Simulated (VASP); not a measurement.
Write the native input for VASP 6.6.1 that does the following.

- Task: single point
- Functional: PBE
- Dispersion: D3(BJ)
- Potentials or basis: VASP PAW PBE potentials, release 64 (Ge_d, Sn_d, C)
- Cutoff: 520 eV
- k mesh: 6 × 6 × 1
- Occupations: gaussian, width 0.05 eV
- Spin: collinear spin
- Starting moments: [0.0, 0.0, 2.0] μB
- Dipole correction: yes
- Further INCAR settings: ALGO = Normal; EDIFF = 1e-06; NBANDS = 27; NELMDL = -8

The structure of SnGeC lies in POSCAR:

```
SnGeC
1.0
    4.3384064002      0.0000000000      0.0000000000
   -2.1692032001      3.7571701546      0.0000000000
    0.0000000000      0.0000000000     17.7770937328
Ge Sn C
1 1 1
Direct
    0.3333333333      0.6666666667      0.2687218622
    0.6666666667      0.3333333333      0.2250086578
    1.2222222222     -0.2222222222      0.4774173923
```

The input as run:

INCAR

```
PREC = Accurate ; ENCUT = 520
EDIFF = 1E-6 ; ISMEAR = 0
SIGMA = 0.05 ; LREAL = False
LASPH = True ; NELM = 200
ALGO = Normal ; ISIF = 2
LWAVE = False ; LCHARG = False
ISPIN = 2 ; MAGMOM = 0 0 2
LORBIT = 11 ; LDIPOL = True
IDIPOL = 3 ; DIPOL = 0.5 0.5 0.324
GGA = PE ; IVDW = 12
NBANDS = 27 ; GGA_COMPAT = False
NELMDL = -8
```

KPOINTS

```
Automatic mesh
0
Gamma
  6 6 1
```

Potentials or basis: VASP PAW PBE potentials, release 64 (Ge_d, Sn_d, C).

The run is started by

```console
$ cat potpaw_PBE.64/Ge_d/POTCAR potpaw_PBE.64/Sn_d/POTCAR potpaw_PBE.64/C/POTCAR > POTCAR
$ mpirun -np 1 vasp_std > vasp.out
```

It gave:

```yaml
Largest_force: 0.206 eV/Å
Net_moment: 2.12 μB per cell
Site_moments: Ge +0.01; Sn +0.02; C +0.99 μB
Valence_electrons_inside_the_program's_atomic_spheres: Ge 12.27; Sn 12.29; C 2.00
Dispersion_energy_per_atom: -0.128 eV
```

Wall time 12 min on 1 thread of Oxide Virtual Turin-like Processor (shared host), peak memory 0.56 GiB.
